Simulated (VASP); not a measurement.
Here is a VASP 6.6.1 calculation.

Contents of POSCAR:

```
KF
1.0
    0.0000000000      2.7111102766      2.7111102766
    2.7111102766      0.0000000000      2.7111102766
    2.7111102766      2.7111102766      0.0000000000
K F
1 1
Direct
    0.0000000000      0.0000000000      0.0000000000
    0.5000000000      0.5000000000      0.5000000000
```

Contents of INCAR.step1:

```
SYSTEM = KF
  PREC = Accurate
  ENCUT = 660
  ISMEAR = 0
  SIGMA = 0.01
  LREAL = .False.
  LASPH = .True.
  NELM = 120
  NBANDS = 15
  GGA = PE
  ALGO = Normal
  EDIFF = 1E-5
  LWAVE = .True.
  LCHARG = .False.
  GGA_COMPAT = .False.
```

The input INCAR.step2:

```
SYSTEM = KF
  PREC = Accurate
  ENCUT = 660
  EDIFF = 1E-6
  ISMEAR = 0
  SIGMA = 0.01
  LREAL = .False.
  LASPH = .True.
  NELM = 120
  ALGO = Normal
  ISIF = 2
  LWAVE = .False.
  LCHARG = .False.
  METAGGA = R2SCAN
  LMIXTAU = .True.
  NBANDS = 15
  ISTART = 1
  GGA_COMPAT = .False.
```

KPOINTS

```
Automatic mesh
0
Gamma
  8 8 8
  0 0 0
```

Potentials or basis: VASP PAW PBE potentials, release 64 (K_sv, F).

Command:

```bash
$ cat potpaw_PBE.64/K_sv/POTCAR potpaw_PBE.64/F/POTCAR > POTCAR
$ cp INCAR.step1 INCAR
$ mpirun -np 1 vasp_std > vasp.out
$ cp INCAR.step2 INCAR
$ mpirun -np 1 vasp_std > vasp.out
```

Estimate the band gap on the k mesh.

6.61 eV.

Predict the pressure.

-1.9 GPa.

Caveat: the PAW data sets were made with another functional, which shifts forces and pressure a little. A k mesh can miss the band edges.

Run time: the r2SCAN single point behind this (2 atoms in its input) needed 66 s on one MPI rank of Intel Xeon 8481C. The host was shared, so the time is rough.
